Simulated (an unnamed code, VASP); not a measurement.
# GaAs: VASP beside the unnamed code

INCAR

```
SYSTEM = GaAs
  PREC = Accurate
  ENCUT = 520
  EDIFF = 1E-6
  ISMEAR = -1
  SIGMA = 0.02
  LREAL = .FALSE.
  LASPH = .TRUE.
  NELM = 80
  ALGO = Normal
  ISIF = 2
  LWAVE = .FALSE.
  LCHARG = .FALSE.
  LDIPOL = .TRUE.
  IDIPOL = 3
  DIPOL = 0.5 0.5 0.500
  GGA = PE
  NBANDS = 26
```

File KPOINTS:

```
regular mesh
0
G
  8 5 1
  0 0 0
```

File POSCAR:

```
GaAs
1.0
    4.0620561046      0.0000000000      0.0000000000
    0.0000000000      5.7446148342      0.0000000000
    0.0000000000      0.0000000000     13.5245000000
Ga As
2 2
Direct
    0.0000000000      0.8377990090      0.4785791581
    0.5000000000      0.3378020738      0.5214231080
    0.5000000000      0.6621985434      0.4066680218
    0.0000000000      0.1622003738      0.5933319782
```

Input for the unnamed code:

```yaml
crystal:
  lattice:
    - [4.0620561046, 0.0, 0.0]
    - [0.0, 5.7446148342, 0.0]
    - [0.0, 0.0, 13.5245]
  atoms:
    - { symbol: Ga, position: [0.0, 0.837799009, 0.4785791581] }
    - { symbol: As, position: [0.5, 0.6621985434, 0.4066680218] }
    - { symbol: Ga, position: [0.5, 0.3378020738, 0.521423108] }
    - { symbol: As, position: [0.0, 0.1622003738, 0.5933319782] }
kpoints:
  mp_grid: { grid: [8, 5, 1] }
scf:
  occupations: { method: fermi_dirac, width: 0.02 }
hamiltonian:
  xc: pbe
  pseudopotentials: { kind: all_electron, lapw: { basis_error: 0.001 } }
output:
  forces: true
  stress: true
  eigenvalues: true
efield:
  axis: 3
  amplitude: 0
  dipole_correction: true
```

Alike in both runs: task single point; functional PBE; k mesh 8 × 5 × 1; occupations fermi-dirac, width 0.02 eV; no spin polarisation.

|  | VASP | unnamed code |
| --- | --- | --- |
| version | VASP 6.6.1 | unnamed code |
| potentials or method | VASP PAW PBE potentials, release 64 (Ga_d, As), cutoff 520 eV | all-electron LAPW, scalar-relativistic |

The unnamed code gave:

```
gap on the k mesh at the Fermi level (eV) : 1.51
rms of the force components (eV/Å)        : 0.001
```

Problem. Which values does VASP return?

Solution. gap on the k mesh at the Fermi level (eV): 1.50; rms of the force components (eV/Å): 0.012.

The unnamed code ran all-electron here, and VASP with PAW potentials. The unnamed code's warnings: vacuum density over bound.

How long it took:

- unnamed code: 222 s of wall time on 1 thread of an Arm Neoverse V2, started by `dft run input.yaml --threads 1 --pin off --max-ram 3584MiB --backend cpu --events-out ev --progress --plain --runs-dir out`.

Each time is that of a single run on a host shared with other jobs, which can slow it. A time includes anything else that the run computed. The unnamed code was a development build.
